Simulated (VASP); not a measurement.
A run of VASP 6.6.1 is set up as follows.

Contents of INCAR:

```
SYSTEM = ScRu3
ALGO     = Normal         ! electronic algorithm
EDIFF    = 1E-6           ! SCF threshold, eV
ENCUT    = 520            ! plane-wave cutoff, eV
GGA      = PE             ! functional
ISIF     = 2              ! what is computed and relaxed
ISMEAR   = -1             ! smearing method
LASPH    = .True.         ! aspherical terms in the spheres
LCHARG   = .False.        ! write CHGCAR
LREAL    = .False.        ! projectors in reciprocal space
LWAVE    = .False.        ! write WAVECAR
NBANDS   = 34             ! bands
NELM     = 100            ! most SCF steps
PREC     = Accurate       ! precision mode
SIGMA    = 0.05           ! smearing width, eV
```

File KPOINTS:

```
k-points
0
Gamma
  6 6 6
  0 0 0
```

POSCAR

```
ScRu3
1.0
    3.8990526300      0.0000000000      0.0000000000
    0.0000000000      3.8990526300      0.0000000000
    0.0000000000      0.0000000000      3.9384370000
Ru Sc
3 1
Direct
    0.5000000000      0.5000000000      0.0000000000
    0.5000000000      0.0000000000      0.5000000000
    0.0000000000      0.5000000000      0.5000000000
    0.0000000000      0.0000000000      0.0000000000
```

Potentials or basis: VASP PAW PBE potentials, release 64 (Ru_pv, Sc_sv).

Launch:

```bash
$ cat potpaw_PBE.64/Ru_pv/POTCAR potpaw_PBE.64/Sc_sv/POTCAR > POTCAR
$ mpirun -np 1 vasp_std > vasp.out
```

Question: Estimate the band gap on the k mesh.

Answer: Zero (an odd number of electrons rules out a gap without spin polarisation).

Question: Estimate the pressure.

Answer: 2.2 GPa.

Stress tensor (GPa, compression positive):
```
2.68 0.00 0.00
0.00 2.68 0.00
0.00 0.00 1.36
```

Cost: the PBE single point behind this (4 atoms in its input) needed 1.7 min on one MPI rank of Intel Xeon Platinum 8375C (Ice Lake). The host was shared, so the time is rough.
